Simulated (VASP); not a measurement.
## NdAl2S: single point with PBE

NdAl2S:

```
Nd Al S
1.0
     4.72360    0.00000    0.00000
     0.00000    4.72360    0.00000
     0.00000    0.00000    3.83377
Nd Al S
1 2 1
Direct
  0.00000 0.00000 0.66788
  0.50000 0.00000 0.69253
  0.00000 0.50000 0.69253
  0.50000 0.50000 0.99492
```

The cell was generated, and may not be a known phase.

| Property | Result |
| --- | --- |
| Program | VASP 6.6.1 |
| Task | single point |
| Functional | PBE |
| Potentials or basis | VASP PAW PBE potentials, release 64 (Nd_3, Al, S), 4f in core |
| Cutoff | 500 eV |
| k mesh | 4 × 4 × 4 |
| Occupations | gaussian, width 0.1 eV |
| Spin | no spin polarisation |

```
Pressure               : 22.7 GPa
Largest force          : 0.437 eV/Å
Band gap on the k mesh : zero (an odd number of electrons rules out a gap without spin polarisation)
```

Forces on the atoms (eV/Å):
```
Nd   0.000  0.000 -0.437
Al   0.000  0.000  0.244
Al   0.000  0.000  0.244
S    0.000  0.000 -0.051
```

Stress tensor (GPa, compression positive):
```
37.78  0.00  0.00
 0.00 37.78  0.00
 0.00  0.00 -7.56
```

Levels at points of the mesh, in eV from the Fermi level:
```csv
k point,band 9,band 10,band 11,band 12,band 13,band 14
"(0.00, 0.00, 0.00)",-4.65,-2.77,-0.37,-0.17,2.13,2.13
"(0.50, 0.00, 0.00)",-2.18,-1.94,-0.37,0.16,0.22,1.23
"(0.50, 0.50, 0.00)",-1.70,-1.02,-0.66,0.02,0.09,0.09
"(0.00, 0.00, 0.50)",-4.17,-1.64,0.03,0.06,0.27,0.27
"(0.50, 0.00, 0.50)",-3.16,-1.86,-0.89,-0.18,-0.07,0.22
"(0.50, 0.50, 0.50)",-2.07,-2.07,-0.83,-0.80,0.92,1.72
```

Wall time 9.3 s on 1 thread of Intel(R) Xeon(R) 6975P-C (Granite Rapids), with other jobs on the host, peak memory 0.19 GiB.

Caveat: the k points lie up to 0.41 Å⁻¹ apart, too coarse for converged energies and pressures of a metal; spin-orbit coupling is left out, which moves the levels of the heavy elements; the 4f electrons are frozen in the core, so they carry no moment and show no levels; the run has no spin polarisation. Spin polarisation is off, so any magnetic state and its effect on volume and gap are missing.
